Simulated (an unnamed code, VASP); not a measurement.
# One calculation of Te, two programs

```
Te
1.0
     4.77748    0.00000    0.00000
     0.00000    4.77748    0.00000
     0.00000    0.00000    4.77748
Te
4
Direct
  0.87500 0.12500 0.62500
  0.37500 0.37500 0.37500
  0.12500 0.62500 0.87500
  0.62500 0.87500 0.12500
```

Alike in both runs: task relaxation of cell and atoms; functional PBE; k mesh 4 × 4 × 4; occupations gaussian, width 0.1 eV; no spin polarisation.

|  | VASP | unnamed code |
| --- | --- | --- |
| version | VASP 6.6.1 | unnamed code |
| potentials or method | VASP PAW PBE potentials, release 64 (Te), cutoff 600 eV | scalar-relativistic, plane waves, PAW |
| valence electrons in the cell | 24 | 64 |

VASP gave:

```
gap on the k mesh at the Fermi level, each at its own relaxed structure (eV) : none
relaxed volume (Å³/atom)                                                     : 35.71
relaxed length of the cell vector where the two differ most in proportion (Å)              : 5.227
```

Question: Estimate the unnamed code's values.

Answer: gap on the k mesh at the Fermi level, each at its own relaxed structure (eV): none; relaxed volume (Å³/atom): 35.38; relaxed length of the cell vector where the two differ most in proportion (Å): 5.211.

A gap of «none» marks a metal or a gap that the smearing closes. VASP's potentials hold 24 valence electrons a cell and the unnamed code's 64, so a difference there can come from the potentials and not from the codes.

Spin-orbit coupling is off throughout. Noted on VASP's run: the volume moved by over 15 %.

Time and hardware:

|  | VASP | unnamed code |
| --- | --- | --- |
| wall time | not given | 8.8 s |
| run on | 1 core | 1 thread |
| processor | AMD EPYC 7R13 | Intel Xeon 6975P-C (Granite Rapids) |
| launch command | `mpirun -np 1 vasp_std > vasp.out` | `dft run input.yaml --threads 1 --pin off --max-ram 2048MiB --backend cpu --events-out ev --progress --plain --runs-dir out` |

Each time is that of a single run on a shared host, so it is rough. The unnamed code's time covers its whole relaxation, of 5 steps. The unnamed code was a development build.
